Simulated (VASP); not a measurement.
Wanted: the native input for a VASP 6.6.1 run.

| Property | Result |
| --- | --- |
| Task | single point |
| Functional | PBEsol |
| Potentials or basis | VASP PAW PBE potentials, release 64 (Zr_sv) |
| Cutoff | 500 eV |
| k mesh | 13 × 13 × 7 |
| Occupations | fermi-dirac, width 0.08 eV |
| Spin | no spin polarisation |
| Dipole correction | no |
| Further INCAR settings | ALGO = Normal; EDIFF = 1e-06; NBANDS = 19 |

The structure of Zr lies in POSCAR:

```
Zr
1.0
    3.1350382758      0.0000000000      0.0000000000
   -1.5675191379      2.7150227886      0.0000000000
    0.0000000000      0.0000000000      5.1470000000
Zr
2
Direct
    0.3333333333      0.6666666667      0.2500000000
    0.6666666667      0.3333333333      0.7500000000
```

This cell differs from its parent crystal: equal xx and yy strain of -3 %.

The input as run:

INCAR

```
ALGO = Normal
EDIFF = 1E-6
ENCUT = 500
GGA = PS
GGA_COMPAT = False
ISIF = 2
ISMEAR = -1
LASPH = True
LCHARG = False
LREAL = False
LWAVE = False
NBANDS = 19
NELM = 120
PREC = Accurate
SIGMA = 0.08
```

KPOINTS

```
k-points
0
Gamma
  13 13 7
```

Potentials or basis: VASP PAW PBE potentials, release 64 (Zr_sv).

Run with:

```bash
$ cat potpaw_PBE.64/Zr_sv/POTCAR > POTCAR
$ mpirun -np 1 vasp_std > vasp.out
```

It gave:

```
Pressure               : 2.5 GPa
Band gap on the k mesh : zero (bands 12 and 13 overlap by 1.10 eV)
```

Caveat: the cell differs from its parent crystal (equal xx and yy strain of -3 %); the PAW data sets were made with another functional, which shifts forces and pressure a little.

Wall time 40 s on 1 thread of Intel Xeon 8481C, on a shared host, peak memory 0.19 GiB.
